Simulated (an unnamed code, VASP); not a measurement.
# EuF2 in VASP and in the unnamed code

File INCAR:

```
ALGO = Normal ; EDIFF = 1E-6
ENCUT = 520 ; GGA = PS
ISIF = 2 ; ISMEAR = 0
ISPIN = 2 ; LASPH = T
LCHARG = F ; LDAU = T
LDAUJ = 0.7 0 ; LDAUL = 3 -1
LDAUPRINT = 1 ; LDAUTYPE = 1
LDAUU = 4 0 ; LMAXMIX = 6
LORBIT = 11 ; LREAL = F
LWAVE = F ; MAGMOM = 7 -7 0 0 0 0
NBANDS = 44 ; NELM = 150
PREC = Accurate ; SIGMA = 0.05
```

KPOINTS

```
k-points
0
Gamma
  6 6 6
```

File POSCAR:

```
EuF2
1.0
    0.0000000000      2.8979990200      2.8979990200
    5.7959980400      2.8979990200      2.8979990200
    5.7959980400      5.7959980400      0.0000000000
Eu F
2 4
Direct
    0.0000000000      0.0000000000      0.0000000000
    0.0000000000      0.0000000000      0.5000000000
    0.2500000000      0.2500000000      0.0000000000
    0.7500000000      0.7500000000      0.0000000000
    0.2500000000      0.2500000000      0.5000000000
    0.7500000000      0.7500000000      0.5000000000
```

Input for the unnamed code:

```yaml
crystal:
  lattice:
    - [0.0, 2.89799902, 2.89799902]
    - [5.79599804, 2.89799902, 2.89799902]
    - [5.79599804, 5.79599804, 0.0]
  atoms:
    - { symbol: Eu, position: [0.0, 0.0, 0.0], spin: 7.0 }
    - { symbol: F, position: [0.25, 0.25, 0.0] }
    - { symbol: F, position: [0.75, 0.75, 0.0] }
    - { symbol: Eu, position: [0.0, 0.0, 0.5], spin: -7.0 }
    - { symbol: F, position: [0.25, 0.25, 0.5] }
    - { symbol: F, position: [0.75, 0.75, 0.5] }
basis:
  ecutwfc: 420
  ecutrho_ratio: 4
kpoints:
  mp_grid: { grid: [6, 6, 6] }
hamiltonian:
  xc: pbesol
  hubbard:
    sites:
      - { site: 0, l: f, u: 4.0, j: 0.7 }
      - { site: 3, l: f, u: 4.0, j: 0.7 }
scf:
  occupations: { method: gaussian, width: 0.05 }
  lower_state_search: "off"
  max_iter: 150
output:
  forces: true
  stress: true
  eigenvalues: true
  populations: true
  hubbard: { sites: [{ site: 0, l: f }, { site: 3, l: f }] }
magnetization:
  spin_polarized: true
```

Alike in both runs: task single point; functional PBEsol; k mesh 6 × 6 × 6; occupations gaussian, width 0.05 eV; collinear spin; Hubbard terms Eu f U = 4.0 eV, J = 0.7 eV.

|  | VASP | unnamed code |
| --- | --- | --- |
| version | VASP 6.6.1 | unnamed code |
| potentials or method | VASP PAW PBE potentials, release 64 (Eu, F) | scalar-relativistic, plane waves, PAW |
| plane-wave cutoff (eV) | 520 | 420 |
| valence electrons in the cell | 62 | 62 |

|  | VASP | unnamed code | unnamed code less VASP |
| --- | --- | --- | --- |
| gap on the k mesh at the Fermi level (eV) | 0.78 | 1.23 | +0.458 |
| least direct gap on the mesh (eV) | 0.83 | 1.30 | +0.461 |
| pressure (GPa) | -0.7 | -0.4 | +0.29 |
| net moment per atom (μB) | 0.00 | 0.00 | 0.000 |
| size of the moment on the site where the two differ most (μB) | 6.73 | 6.75 | +0.026 |

VASP's potentials were made for PBE, not for PBEsol. Site moments also hang on the region over which each program counts them. The programs project onto different local orbitals, so the same U acts differently, and such runs can settle in different states.

Spin-orbit coupling is off throughout.

How long it took:

|  | VASP | unnamed code |
| --- | --- | --- |
| wall time | not given | 5.6 s |
| run on | 1 core | 4 threads |
| processor | Intel Xeon 6975P-C (Granite Rapids) | Arm Neoverse V2 |
| launch command | `mpirun -np 1 vasp_std > vasp.out` | `dft run input.yaml --threads 4 --pin off --max-ram 6144MiB --backend cpu --events-out ev --progress --plain --runs-dir out` |

Each time is that of a single run on a host shared with other jobs, which can slow it. A run may also have computed things that aren't shown. The unnamed code was a development build. These times show the scale of the cost.
